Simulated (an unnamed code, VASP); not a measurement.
Two plane-wave programs on GaN

```
Ga N
1.0
    -3.21843    0.00000    0.00000
    -1.60921   -2.78724    0.00000
    -0.96553    0.00000   10.48606
Ga N
4 4
Direct
  0.28659 0.33333 0.15582
  0.13659 0.33333 0.65582
  0.39492 0.66667 0.90582
  0.54492 0.66667 0.40582
  0.08008 0.33333 0.84418
  0.23008 0.33333 0.34418
  0.63841 0.66667 0.09418
  0.48841 0.66667 0.59418
```

Alike in both runs: task single point; functional PBE; k mesh 10 × 10 × 3; occupations gaussian, width 0.05 eV; no spin polarisation.

```csv
,VASP,unnamed code
version,VASP 6.6.1,unnamed code
potentials or method,"VASP PAW PBE potentials, release 64 (Ga_d, N), cutoff 520 eV","scalar-relativistic, plane waves, PAW"
valence electrons in the cell,72,72
```

VASP gave:

```
gap on the k mesh at the Fermi level (eV)                     : 1.18
least direct gap on the mesh (eV)                             : 1.18
pressure (GPa)                                                : -0.7
traceless stress, the component that is largest in VASP (GPa) : 5.55
rms of the force components (eV/Å)                            : 0.371
```

Problem. Estimate the unnamed code's values.

Solution. gap on the k mesh at the Fermi level (eV): 1.17; least direct gap on the mesh (eV): 1.17; pressure (GPa): -0.8; traceless stress, the component that is largest in VASP (GPa): 5.56; rms of the force components (eV/Å): 0.373.

Atom by atom the forces differ by 0.003 eV/Å (rms over components).

How long it took:

- unnamed code: 27 s of wall time on 2 threads of an Arm Neoverse V1, started by `dft run input.yaml --threads 2 --pin off --max-ram 5120MiB --backend cpu --events-out ev --progress --plain --runs-dir out`.

Each run was timed once on a shared host, so it is rough. A time includes anything else that the run computed. The unnamed code was a development build. These times show the scale of the cost.
